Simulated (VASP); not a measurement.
A run of VASP 6.6.1 is set up as follows.

Contents of INCAR:

```
SYSTEM = ZrN
ALGO     = Normal         ! electronic algorithm
EDIFF    = 1E-6           ! SCF threshold, eV
ENCUT    = 600            ! plane-wave cutoff, eV
GGA      = PE             ! functional
GGA_COMPAT= .FALSE.      
ISIF     = 2              ! what is computed and relaxed
ISMEAR   = 0              ! smearing method
IVDW     = 12             ! dispersion correction
LASPH    = .TRUE.         ! aspherical terms in the spheres
LCHARG   = .FALSE.        ! write CHGCAR
LREAL    = .FALSE.        ! projectors in reciprocal space
LWAVE    = .FALSE.        ! write WAVECAR
NBANDS   = 16             ! bands
NELM     = 120            ! most SCF steps
PREC     = Accurate       ! precision mode
SIGMA    = 0.1            ! smearing width, eV
```

KPOINTS

```
k-points
0
G
  20 20 20
  0 0 0
```

Contents of POSCAR:

```
ZrN
1.0
    0.0000000000      2.2796669303      2.2796669303
    2.2796669303      0.0000000000      2.2796669303
    2.2796669303      2.2796669303      0.0000000000
Zr N
1 1
Direct
    0.5000000000      0.5000000000      0.5000000000
    0.0000000000      0.0000000000      0.0000000000
```

Potentials or basis: VASP PAW PBE potentials, release 64 (Zr_sv, N).

The run is started by

```console
$ cat potpaw_PBE.64/Zr_sv/POTCAR potpaw_PBE.64/N/POTCAR > POTCAR
$ mpirun -np 1 vasp_std > vasp.out
```

**Question.** Predict the dispersion energy per atom.

**Answer.** -0.434 eV.

**Question.** Predict the band gap on the k mesh.

**Answer.** Zero (an odd number of electrons rules out a gap without spin polarisation).

**Question.** Predict the pressure.

**Answer.** 0.1 GPa.

Caveat: an odd number of electrons without spin polarisation forces a metal; a magnetic or distorted state may lie lower.

The PBE+D3(BJ) single point behind this (2 atoms in its input) took 68 s of wall time on one MPI rank of Intel Xeon Platinum 8488C (Sapphire Rapids). The host was shared, so the time is rough.
